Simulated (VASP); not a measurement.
Set up this calculation in VASP 6.6.1, as the native input.

```
Task                   : single point
Functional             : PBE
Potentials or basis    : VASP PAW PBE potentials, release 64 (Ga_d, P)
Cutoff                 : 500 eV
k mesh                 : 16 × 16 × 16
Occupations            : fermi-dirac, width 0.1 eV
Spin                   : no spin polarisation
Dipole correction      : no
Further INCAR settings : ALGO = Normal; EDIFF = 1e-06; NBANDS = 16
```

The structure of GaP (CsCl type) lies in POSCAR:

```
GaP
1.0
    2.7136710177      0.0000000000      0.0000000000
    0.0000000000      2.7136710177      0.0000000000
    0.0000000000      0.0000000000      2.7136710177
Ga P
1 1
Direct
    0.0000000000      0.0000000000      0.0000000000
    0.5000000000      0.5000000000      0.5000000000
```

These files were run (other wordings do the same):

INCAR

```
SYSTEM = GaP
ALGO = Normal ; EDIFF = 1E-6
ENCUT = 500 ; GGA = PE
GGA_COMPAT = .FALSE. ; ISIF = 2
ISMEAR = -1 ; LASPH = .TRUE.
LCHARG = .TRUE. ; LELF = .TRUE.
LREAL = .FALSE. ; LVHAR = .TRUE.
LWAVE = .FALSE. ; NBANDS = 16
NELM = 120 ; PREC = Accurate
SIGMA = 0.1
```

KPOINTS

```
k-points
0
G
  16 16 16
  0 0 0
```

Potentials or basis: VASP PAW PBE potentials, release 64 (Ga_d, P).

The run is started by

```console
$ cat potpaw_PBE.64/Ga_d/POTCAR potpaw_PBE.64/P/POTCAR > POTCAR
$ mpirun -np 1 vasp_std > vasp.out
```

It gave:

| Quantity | Value |
| --- | --- |
| Pressure | 120.1 GPa |
| Band gap on the k mesh | zero (bands 9 and 10 overlap by 5.93 eV) |

Caveat: the cell stands under pressure.

It took 18 s on 1 thread of Intel Xeon 8259CL (shared host), peak memory 0.16 GiB.
